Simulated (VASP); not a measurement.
Wanted: the native input for a VASP 6.6.1 run.

```yaml
Task: single point
Functional: PBE
Dispersion: D3(BJ)
Potentials_or_basis: VASP PAW PBE potentials, release 64 (Zn, Cl)
Cutoff: 400 eV
k_mesh: 9 × 9 × 1
Occupations: gaussian, width 0.02 eV
Spin: no spin polarisation
Dipole_correction: yes
Further_INCAR_settings: ALGO = Normal; EDIFF = 1e-06; NBANDS = 20; NELMDL = -8
```

The structure of ZnCl2 lies in POSCAR:

```
ZnCl2
1.0
    3.4450228735      0.0000000000      0.0000000000
   -1.7225114368      2.9834773251      0.0000000000
    0.0000000000      0.0000000000     32.0000000000
Zn Cl
1 2
Direct
    0.0000000000      0.0000000000      0.5000000000
    0.3333333333      0.6666666667      0.5478217156
    0.3333333333      0.6666666667      0.4521782844
```

One way to write it, as run:

INCAR

```
ALGO = Normal
DIPOL = 0.5 0.5 0.500
EDIFF = 1E-6
ENCUT = 400
GGA = PE
GGA_COMPAT = F
IDIPOL = 3
ISIF = 2
ISMEAR = 0
IVDW = 12
LASPH = T
LCHARG = F
LDIPOL = T
LREAL = F
LWAVE = F
NBANDS = 20
NELM = 120
NELMDL = -8
PREC = Accurate
SIGMA = 0.02
```

KPOINTS

```
k-points
0
Gamma
  9 9 1
```

Potentials or basis: VASP PAW PBE potentials, release 64 (Zn, Cl).

Command:

```bash
$ cat potpaw_PBE.64/Zn/POTCAR potpaw_PBE.64/Cl/POTCAR > POTCAR
$ mpirun -np 1 vasp_std > vasp.out
```

It gave:

The largest force is 0.015 eV/Å, the band gap on the k mesh is 3.56 eV and the dispersion energy per atom is -0.183 eV.

It took 70 s on 1 thread of Intel Xeon 8481C (shared host), peak memory 0.36 GiB.
